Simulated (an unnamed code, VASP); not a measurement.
# Ca2GeN2 in VASP and in the unnamed code

```xyz
5
Lattice="5.0330 0.0000 0.0000 -2.5165 4.3587 0.0000 0.0000 0.0000 4.6909" Properties=species:S:1:pos:R:3 pbc="T T T"
Ca    0.0000    2.9058    2.2343
Ca    2.5165    1.4529    2.4567
Ge    0.0000    0.0000    0.0000
N     0.0000    2.9058    0.3345
N     2.5165    1.4529    4.3564
```

Alike in both runs: task relaxation of cell and atoms; functional PBE; k mesh 3 × 3 × 3; occupations gaussian, width 0.15 eV; no spin polarisation.

```csv
,VASP,unnamed code
version,VASP 6.6.1,unnamed code
potentials or method,"VASP PAW PBE potentials, release 64 (Ca_sv, Ge_d, N)","scalar-relativistic, plane waves, PAW"
plane-wave cutoff (eV),600,420
valence electrons in the cell,44,44
```

```csv
,VASP,unnamed code,unnamed code less VASP
relaxed volume (Å³/atom),16.30,16.30,+0.002
relaxed length of the cell vector where the two differ most in proportion (Å),5.498,5.470,-0.0275
```

The k mesh is coarse, so the values compare programs but aren't converged. Noted on VASP's run: the volume moved by over 15 %.

Run times:

|  | VASP | unnamed code |
| --- | --- | --- |
| wall time | not given | 11 s |
| run on | 1 core | 1 thread |
| processor | Intel Xeon 8481C | AMD EPYC 9R45 (Zen 5) |
| launch command | `mpirun -np 1 vasp_std > vasp.out` | `dft run input.yaml --threads 1 --pin off --max-ram 2560MiB --backend cpu --events-out ev --progress --plain --runs-dir out` |

Each time is that of a single run on a host shared with other jobs, which can slow it. The unnamed code's time covers its whole relaxation, of 15 steps. The unnamed code was a development build.
